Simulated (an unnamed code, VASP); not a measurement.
**One calculation of CsMgBiO3, two programs**

```
CELL_PARAMETERS angstrom
3.14636 1.80559 3.76513
-3.13119 1.80292 3.75376
0.00528 -3.63290 3.77119
ATOMIC_POSITIONS crystal
Cs 0.89854 0.89917 0.89893
Mg 0.30744 0.30761 0.30783
Bi 0.56647 0.56702 0.56637
O 0.49822 0.98426 0.49816
O 0.49680 0.49491 0.98171
O 0.98232 0.49681 0.49680
```

Change from the starting cell: all atoms moved at random, sigma 0.02 Å a component; relaxed back.

Alike in both runs: functional LDA; k mesh 6 × 6 × 6; occupations gaussian, width 0.05 eV; no spin polarisation.

The unnamed code relaxed the structure, and its values are those at the end. VASP's run is a single point on that final structure, the one shown.

|  | VASP | unnamed code |
| --- | --- | --- |
| version | VASP 6.6.1 | unnamed code |
| potentials or method | VASP PAW LDA potentials, release 64 (Cs_sv, Mg, Bi_d, O) | scalar-relativistic, plane waves, PAW |
| plane-wave cutoff (eV) | 520 | 420 |
| valence electrons in the cell | 44 | 52 |

```tsv
	VASP	unnamed code	unnamed code less VASP
gap on the k mesh at the Fermi level (eV)	2.61	2.64	+0.023
least direct gap on the mesh (eV)	2.69	2.72	+0.029
pressure (GPa)	0.1	0.0	-0.07
rms of the force components (eV/Å)	0.031	0.005	-0.0266
```

LDA's correlation is that of Perdew and Zunger in VASP and of Perdew and Wang (1992) in the unnamed code. VASP's potentials hold 44 valence electrons a cell and the unnamed code's 52, so a difference there can come from the potentials and not from the codes.

Neither program's run includes spin-orbit coupling.

Time and hardware:

|  | unnamed code | VASP |
| --- | --- | --- |
| wall time | 103 s | not given |
| run on | 1 thread | 1 core |
| processor | AMD EPYC 9R45 (Zen 5) | Intel Xeon 8259CL |
| launch command | `dft run input.yaml --threads 1 --pin off --max-ram 2560MiB --backend cpu --events-out ev --progress --plain --runs-dir out` | `mpirun -np 1 vasp_std > vasp.out` |

Each time is that of a single run on a shared host, so it is rough. The unnamed code's time covers its whole relaxation, of 6 steps. The unnamed code was a development build. These times show the scale of the cost.
